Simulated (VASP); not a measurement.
# BaB4Rh4 in VASP: single point with PBE

Aim: the single point of BaB4Rh4 with PBE.

Everything below comes from runs of VASP 6.6.1. Logs are shortened: lines on timing, memory, paths and dates and some standing lists are left out, and cuts for length are marked.

## 1. The cell of the first run

The cell holds a slab with vacuum, 9 atoms: a = 3.915 Å, b = 3.915 Å, c = 25.177 Å, α = 90.00°, β = 90.00°, γ = 90.00°.

## 2. Single point, PBE

Input file INCAR:

```
  PREC = Accurate
  ENCUT = 420
  EDIFF = 1E-6
  ISMEAR = 0
  SIGMA = 0.1
  LREAL = False
  LASPH = True
  NELM = 120
  ALGO = Normal
  ISIF = 2
  LWAVE = False
  LCHARG = False
  LDIPOL = True
  IDIPOL = 3
  DIPOL = 0.5 0.5 0.501
  GGA = PE
  NBANDS = 51
  GGA_COMPAT = False
  NELMDL = -8
```

Input file KPOINTS:

```
regular mesh
0
Gamma
  7 7 1
```

Input file POSCAR:

```
BaB4Rh4
1.0
    3.9150000000      0.0000000000      0.0000000000
    0.0000000000      3.9150000000      0.0000000000
    0.0000000000      0.0000000000     25.1774999829
B Rh Ba
4 4 1
Direct
    0.5000000000      0.5000000000      0.3574620199
    0.0000000000      0.0000000000      0.4191242199
    0.0000000000      0.0000000000      0.5853674363
    0.5000000000      0.5000000000      0.6415358426
    0.5000000000      0.0000000000      0.3882931199
    0.0000000000      0.5000000000      0.3882931199
    0.0000000000      0.5000000000      0.6152361255
    0.5000000000      0.0000000000      0.6152361255
    0.5000000000      0.5000000000      0.5019388870
```

Potentials or basis: VASP PAW PBE potentials, release 64 (B, Rh_pv, Ba_sv).

On the command line:

```sh
$ cat potpaw_PBE.64/B/POTCAR potpaw_PBE.64/Rh_pv/POTCAR potpaw_PBE.64/Ba_sv/POTCAR > POTCAR
$ mpirun -np 1 vasp_std > vasp.out
```

OUTCAR:

```text
PREC = Accurate
   ENCUT = 420
   EDIFF = 1E-6
   ISMEAR = 0
   LREAL = False
   LASPH = True
   NELM = 120
   ISIF = 2
   GGA = PE
   NELMDL = -8

 ion  position               nearest neighbor table
   1  0.500  0.500  0.357-   5 2.11   6 2.11   5 2.11   6 2.11
   2  0.000  0.000  0.419-   5 2.11   6 2.11   6 2.11   5 2.11
   3  0.000  0.000  0.585-   7 2.10   8 2.10   7 2.10   8 2.10
   4  0.500  0.500  0.642-   7 2.07   8 2.07   8 2.07   7 2.07
   5  0.500  0.000  0.388-   1 2.11   2 2.11   1 2.11   2 2.11   6 2.77   6 2.77   6 2.77   6 2.77
                             9 3.47   9 3.47
   6  0.000  0.500  0.388-   1 2.11   2 2.11   2 2.11   1 2.11   5 2.77   5 2.77   5 2.77   5 2.77
                             9 3.47   9 3.47
   7  0.000  0.500  0.615-   4 2.07   4 2.07   3 2.10   3 2.10   8 2.77   8 2.77   8 2.77   8 2.77
                             9 3.46   9 3.46
   8  0.500  0.000  0.615-   4 2.07   4 2.07   3 2.10   3 2.10   7 2.77   7 2.77   7 2.77   7 2.77
                             9 3.46   9 3.46
   9  0.500  0.500  0.502-   7 3.46   8 3.46   8 3.46   7 3.46   5 3.47   5 3.47   6 3.47   6 3.47

  LATTYP: Found a simple tetragonal cell.
 ALAT       =     3.9150000000
 C/A-ratio  =     6.4310344784

  Lattice vectors:

 A1 = (   3.9150000000,   0.0000000000,   0.0000000000)
 A2 = (   0.0000000000,   3.9150000000,   0.0000000000)
 A3 = (   0.0000000000,   0.0000000000,  25.1774999829)

Analysis of symmetry for initial positions (statically):
=====================================================================
 Subroutine PRICEL returns:
 Original cell was already a primitive cell.

 Routine SETGRP: Setting up the symmetry group for a
 simple tetragonal supercell.

 Subroutine GETGRP returns: Found  8 space group operations
 (whereof  8 operations were pure point group operations)
 out of a pool of 16 trial point group operations.

The static configuration has the point symmetry C_4v.

Analysis of symmetry for dynamics (positions and initial velocities):
=====================================================================
 Subroutine PRICEL returns:
 Original cell was already a primitive cell.

 Routine SETGRP: Setting up the symmetry group for a
 simple tetragonal supercell.

 Subroutine GETGRP returns: Found  8 space group operations
 (whereof  8 operations were pure point group operations)
 out of a pool of 16 trial point group operations.

The dynamic configuration has the point symmetry C_4v.

 Subroutine INISYM returns: Found  8 space group operations
 (whereof  8 operations are pure point group operations),
 and found     1 'primitive' translations

----------------------------------------------------------------------------------------

                                     Primitive cell

  volume of cell :     385.9012

  direct lattice vectors                    reciprocal lattice vectors
     3.915000000  0.000000000  0.000000000     0.255427842  0.000000000  0.000000000
     0.000000000  3.915000000  0.000000000     0.000000000  0.255427842  0.000000000
     0.000000000  0.000000000 25.177499983     0.000000000  0.000000000  0.039718002

  length of vectors
     3.915000000  3.915000000 25.177499983     0.255427842  0.255427842  0.039718002

  position of ions in fractional coordinates (direct lattice)
     0.500000000  0.500000000  0.357462020
     0.000000000  0.000000000  0.419124220
     0.000000000  0.000000000  0.585367436
     0.500000000  0.500000000  0.641535843
     0.500000000  0.000000000  0.388293120
     0.000000000  0.500000000  0.388293120
     0.000000000  0.500000000  0.615236125
     0.500000000  0.000000000  0.615236125
     0.500000000  0.500000000  0.501938887

  ion indices of the primitive-cell ions
   primitive index   ion index
                 1           1
                 2           2
                 3           3
                 4           4
                 5           5
                 6           6
                 7           7
                 8           8
                 9           9

----------------------------------------------------------------------------------------

 KPOINTS: regular mesh

Automatic generation of k-mesh.
 Grid dimensions read from file:
 generate k-points for:    7    7    1

 Generating k-lattice:

  Cartesian coordinates                     Fractional coordinates (reciprocal lattice)
     0.036489692  0.000000000  0.000000000     0.142857143  0.000000000  0.000000000
     0.000000000  0.036489692  0.000000000     0.000000000  0.142857143  0.000000000
     0.000000000  0.000000000  0.039718002     0.000000000  0.000000000  1.000000000

  Length of vectors
     0.036489692  0.036489692  0.039718002

  Shift w.r.t. Gamma in fractional coordinates (k-lattice)
     0.000000000  0.000000000  0.000000000

 Subroutine IBZKPT returns following result:
 ===========================================

 Found     10 irreducible k-points:

 Following reciprocal coordinates:
            Coordinates               Weight
  0.000000  0.000000  0.000000      1.000000
  0.142857  0.000000  0.000000      4.000000
  0.285714  0.000000  0.000000      4.000000
  0.428571  0.000000  0.000000      4.000000
  0.142857  0.142857  0.000000      4.000000
  0.285714  0.142857  0.000000      8.000000
  0.428571  0.142857  0.000000      8.000000
  0.285714  0.285714  0.000000      4.000000
  0.428571  0.285714  0.000000      8.000000
  0.428571  0.428571  0.000000      4.000000
   k-points           NKPTS =     10   k-points in BZ     NKDIM =     10   number of bands    NBANDS=     51
   number of dos      NEDOS =    301   number of ions     NIONS =      9
   total plane-waves  NPLWV = 131712
   dimension x,y,z NGX =    28 NGY =   28 NGZ =  168
   dimension x,y,z NGXF=    56 NGYF=   56 NGZF=  336
   ions per type =               4   4   1
   NGX,Y,Z   is equivalent  to a cutoff of  11.89, 11.89, 11.09 a.u.
   NGXF,Y,Z  is equivalent  to a cutoff of  23.78, 23.78, 22.19 a.u.
 SYSTEM =  unknown system
   PREC   = accura    normal or accurate (medium, high low for compatibility)
   ISTART =      0    job   : 0-new  1-cont  2-samecut
   ICHARG =      2    charge: 1-file 2-atom 10-const
   ISPIN  =      1    spin polarized calculation?
   LNONCOLLINEAR =      F non collinear calculations
   LSORBIT =      F    spin-orbit coupling
   LASPH  =      T    aspherical Exc in radial PAW
   ENCUT  =  420.0 eV  30.87 Ry    5.56 a.u.   6.54  6.54 42.07*2*pi/ulx,y,z
   NELM   =    120;   NELMIN=  2; NELMDL= -8     # of ELM steps
   EDIFF  = 0.1E-05   stopping-criterion for ELM
   LREAL  =      F    real-space projection
   EDIFFG = 0.1E-04   stopping-criterion for IOM
   NSW    =      0    number of steps for IOM
   IBRION =     -1    ionic relax: 0-MD 1-quasi-New 2-CG
   NFREE  =      0    steps in history (QN), initial steepest desc. (CG)
   ISIF   =      2    stress and relaxation
   ISYM   =      2    0-nonsym 1-usesym 2-fastsym
   POTIM  = 0.5000    time-step for ionic-motion
   TEBEG  =    0.0;   TEEND  =   0.0 temperature during run
   PSTRESS=    0.0 pullay stress
   NELECT =      82.0000    total number of electrons
   NUPDOWN=      -1.0000    fix difference up-down
   EMIN   =  10.00;   EMAX   =-10.00  energy-range for DOS
   EFERMI =   0.00;   METHOD = LEGACY
   ISMEAR =     0;   SIGMA  =   0.10  broadening in eV -4-tet -1-fermi 0-gaus
   EFERMI_NEDOS =   21; number of points for ismear=-14 and -15
   IALGO  =     38    algorithm
   IMIX   =      4    mixing-type and parameters
     AMIX     =   0.40;   BMIX     =  1.00
     AMIX_MAG =   1.60;   BMIX_MAG =  1.00
  volume/ion in A,a.u.               =      42.88       289.35
  Fermi-wavevector in a.u.,A,eV,Ry     =   0.976909  1.846090 12.984734  0.954351
  Thomas-Fermi vector in A             =   2.107565
   LORBIT       =      0    0 simple, 1 ext, 2 COOP (PROOUT), +10 PAW based schemes
   GGA     = PE    functional components
   LHFCALC =     F    Hartree Fock is set to
   AEXX    =    0.0000 exact exchange contribution
   IVDW    =     0    specifies the selected vdW correction
   LEPSILON=     F    determine dielectric tensor
   LRPA    =     F    only Hartree local field effects (RPA)
 non-spin polarized calculation
 Gauss-broadening in eV      SIGMA  =   0.10
  energy-cutoff  :      420.00
  volume of cell :      385.90
 maximum number of plane-waves:      7621
 NGX is ok and might be reduce to    28
   NGX = 13   NGY = 13   NGZ = 85

 dipolmoment           0.000000      0.000000     -0.020861 electrons x Angstroem

 number of electron      81.9999998 magnetization

 dipolmoment           0.000000      0.000000      0.011509 electrons x Angstroem

 Free energy of the ion-electron system (eV)
  ---------------------------------------------------
  ext. energy  EPLUGINS =         0.00000000
  ---------------------------------------------------
  free energy    TOTEN  =       -59.28319837 eV

  energy without entropy =      -59.27052905  energy(sigma->0) =      -59.27686371

 E-fermi :  -1.1284     XC(G=0):  -4.5934

 val. band max:       -1.1352053122   @ k =   0.1429   0.0000   0.0000
 cond. band min:      -1.0934507964   @ k =   0.1429   0.1429   0.0000
 fundamental gap:      0.0417545158
 Fermi energy:        -1.1284208377

 k-point     1 :       0.0000    0.0000    0.0000
  band No.  band energies     occupation
      1     -48.0052      2.00000
      2     -48.0052      2.00000
      3     -47.9656      2.00000
      4     -47.9656      2.00000
      5     -47.7057      2.00000
      6     -47.7057      2.00000
[... 43 lines left out ...]
     50       4.0747      0.00000
     51       4.0757      0.00000

 k-point     2 :       0.1429    0.0000    0.0000
  band No.  band energies     occupation
      1     -47.9935      2.00000
      2     -47.9928      2.00000
      3     -47.9536      2.00000
      4     -47.9527      2.00000
      5     -47.7193      2.00000
      6     -47.7185      2.00000
[... 43 lines left out ...]
     50       3.7600      0.00000
     51       3.9091      0.00000

 k-point     3 :       0.2857    0.0000    0.0000
  band No.  band energies     occupation
      1     -47.9620      2.00000
      2     -47.9594      2.00000
      3     -47.9203      2.00000
      4     -47.9173      2.00000
      5     -47.7552      2.00000
      6     -47.7525      2.00000
[... 43 lines left out ...]
     50       3.4913      0.00000
     51       3.9084      0.00000
[... 271 lines left out ...]
 k-point     9 :       0.4286    0.2857    0.0000
  band No.  band energies     occupation
      1     -48.0520      2.00000
      2     -47.9999      2.00000
      3     -47.9302      2.00000
      4     -47.9164      2.00000
      5     -47.7851      2.00000
      6     -47.7379      2.00000
[... 43 lines left out ...]
     50       2.1854      0.00000
     51       2.4779      0.00000

 k-point    10 :       0.4286    0.4286    0.0000
  band No.  band energies     occupation
      1     -48.0823      2.00000
      2     -48.0285      2.00000
      3     -47.9653      2.00000
      4     -47.9526      2.00000
      5     -47.7492      2.00000
      6     -47.7015      2.00000
[... 43 lines left out ...]
     50       1.6748      0.00000
     51       1.7863      0.00000

------------------------ aborting loop because EDIFF is reached ----------------------------------------

 vacuum level on the upper side and lower side of the slab       (xc-potential included)        -0.086        -0.218

  FORCE on cell =-STRESS in cart. coord.  units (eV):
  Direction    XX          YY          ZZ          XY          YZ          ZX
  --------------------------------------------------------------------------------------
  -------------------------------------------------------------------------------------
  Total       -2.0397394     -2.0397394     -0.8135409      0.0000000      0.0000000      0.0000000
  in kB       -8.4685514     -8.4685514     -3.3776439      0.0000000      0.0000000      0.0000000
  external PRESSURE =      -6.7715822 kB  Pullay stress =       0.0000000 kB

 VOLUME and BASIS-vectors are now :
 -----------------------------------------------------------------------------
  energy-cutoff  :      420.00
  volume of cell :      385.90
      direct lattice vectors                 reciprocal lattice vectors
     3.915000000  0.000000000  0.000000000     0.255427842  0.000000000  0.000000000
     0.000000000  3.915000000  0.000000000     0.000000000  0.255427842  0.000000000
     0.000000000  0.000000000 25.177499983     0.000000000  0.000000000  0.039718002

 POSITION                                       TOTAL-FORCE (eV/Angst)
 -----------------------------------------------------------------------------------
      1.95750      1.95750      9.00000         0.000000     -0.000000      1.063130
      0.00000      0.00000     10.55250         0.000000     -0.000000     -0.195663
      0.00000      0.00000     14.73809         0.000000     -0.000000     -0.007734
      1.95750      1.95750     16.15227         0.000000     -0.000000      0.018710
      1.95750      0.00000      9.77625         0.000000     -0.000000     -0.473110
      0.00000      1.95750      9.77625        -0.000000     -0.000000     -0.473110
      0.00000      1.95750     15.49011         0.000000      0.000000      0.030209
      1.95750      0.00000     15.49011         0.000000     -0.000000      0.030209
      1.95750      1.95750     12.63757         0.000000     -0.000000      0.007361
 -----------------------------------------------------------------------------------
    total drift:                                0.000000      0.000000     -0.002370

  FREE ENERGIE OF THE ION-ELECTRON SYSTEM (eV)
  ---------------------------------------------------
  free  energy   TOTEN  =       -59.2831983685 eV

  energy  without entropy=      -59.2705290538  energy(sigma->0) =      -59.27686371

 vacuum level on the upper side and lower side of the slab         4.200         4.066
```

It took 5.9 min on 1 thread of Intel Xeon 8481C, shared host; peak memory 0.41 GiB.

What came out:

```yaml
Free_energy: -59.2832 eV
Largest_force: 1.063 eV/Å
Band_gap_on_the_k_mesh: zero (bands 41 and 42 overlap by 0.79 eV)
```

Forces on the atoms (eV/Å):
```
B    0.000  0.000  1.063
B    0.000  0.000 -0.196
B    0.000  0.000 -0.008
B    0.000  0.000  0.019
Rh   0.000  0.000 -0.473
Rh   0.000  0.000 -0.473
Rh   0.000  0.000  0.030
Rh   0.000  0.000  0.030
Ba   0.000  0.000  0.007
```

Levels at points of the mesh, in eV from the Fermi level:
```tsv
k point	band 38	band 39	band 40	band 41	band 42	band 43	band 44	band 45
(0.00, 0.00, 0.00)	-0.99	0.48	0.53	0.53	0.53	0.64	0.82	0.82
```

Caveat: spin-orbit coupling is left out, which moves the levels of the heavy elements.

The gap in the log of VASP goes by the Fermi energy; the results here count the filled bands.